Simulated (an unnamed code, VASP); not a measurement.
Ba: VASP beside the unnamed code

The input INCAR:

```
SYSTEM = Ba
PREC = Accurate
ENCUT = 520
EDIFF = 1E-6
ISMEAR = 0
SIGMA = 0.15
LREAL = .False.
LASPH = .True.
NELM = 100
ALGO = Fast
ISIF = 2
LWAVE = .False.
LCHARG = .False.
GGA = PE
NBANDS = 11
```

File KPOINTS:

```
regular mesh
0
Gamma
  18 18 18
  0 0 0
```

The input POSCAR:

```
Ba
1.0
   -2.5602931500      2.5100913235      2.5602931500
    2.4598894970     -2.5100913235      2.4598894970
    2.5602931500      2.5100913235     -2.5602931500
Ba
1
Direct
    0.0000000000      0.0000000000      0.0000000000
```

Input for the unnamed code:

```yaml
crystal:
  lattice:
    - [-2.56029315, 2.5100913235, 2.56029315]
    - [2.459889497, -2.5100913235, 2.459889497]
    - [2.56029315, 2.5100913235, -2.56029315]
  atoms:
    - { symbol: Ba, position: [0.0, 0.0, 0.0] }
basis:
  ecutwfc: 420
kpoints:
  mp_grid: { grid: [18, 18, 18] }
hamiltonian:
  xc: pbe
scf:
  occupations: { method: gaussian, width: 0.15 }
output:
  forces: true
  stress: true
  eigenvalues: true
```

Change from the starting cell: strain -0.0400 x Voigt [0, 0, 0, 0, 1, 0], atoms carried along.

Alike in both runs: task single point; functional PBE; k mesh 18 × 18 × 18; occupations gaussian, width 0.15 eV; no spin polarisation.

```csv
,VASP,unnamed code
version,VASP 6.6.1,unnamed code
potentials or method,"VASP PAW PBE potentials, release 64 (Ba_sv)","scalar-relativistic, plane waves, PAW"
plane-wave cutoff (eV),520,420
valence electrons in the cell,10,10
```

|  | VASP | unnamed code | unnamed code less VASP |
| --- | --- | --- | --- |
| gap on the k mesh at the Fermi level (eV) | none | none | - |
| pressure (GPa) | 0.1 | 0.0 | -0.05 |
| traceless stress, the component that is largest in VASP (GPa) | 0.42 | 0.41 | -0.002 |

A gap of «none» marks a metal or a gap that the smearing closes.

Spin-orbit coupling is off throughout.
